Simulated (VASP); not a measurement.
Here is a VASP 6.6.1 calculation.

The input INCAR:

```
SYSTEM = Li2AlO2
ALGO = Normal ; EDIFF = 1E-6
ENCUT = 750 ; GGA = PE
GGA_COMPAT = .False. ; ISIF = 2
ISMEAR = 0 ; LASPH = .True.
LCHARG = .False. ; LREAL = .False.
LWAVE = .False. ; NBANDS = 18
NELM = 120 ; PREC = Accurate
SIGMA = 0.2
```

KPOINTS

```
k-points
0
Gamma
  5 5 5
  0 0 0
```

File POSCAR:

```
Li2AlO2
1.0
   -1.3733899686      2.0441339960      4.5182350119
    1.3733899686     -2.0441339960      4.5182350119
    1.3733899686      2.0441339960     -4.5182350119
Li Al O
2 1 2
Direct
    0.3025287151      0.3025287151      0.0000000000
    0.6974712849      0.6974712849      0.0000000000
    0.0000000000      0.0000000000      0.0000000000
    0.8584166228      0.3584166228      0.5000000000
    0.1415833772      0.6415833772      0.5000000000
```

Potentials or basis: VASP PAW PBE potentials, release 64 (Li_sv, Al, O).

Run with:

```sh
$ cat potpaw_PBE.64/Li_sv/POTCAR potpaw_PBE.64/Al/POTCAR potpaw_PBE.64/O/POTCAR > POTCAR
$ mpirun -np 1 vasp_std > vasp.out
```

(1) What does it give for the largest force?

(2) What does it give for the pressure?

(3) What does it give for the band gap on the k mesh?

## Answers

(1) 0.042 eV/Å.

(2) -0.3 GPa.

(3) zero (an odd number of electrons rules out a gap without spin polarisation).

Caveat: the k points lie up to 0.48 Å⁻¹ apart, too coarse for converged energies and pressures of a metal.

Timing: the PBE single point behind this (5 atoms in its input) took 53 s of wall time on one MPI rank of Intel Xeon 8481C. The host was shared with other jobs.
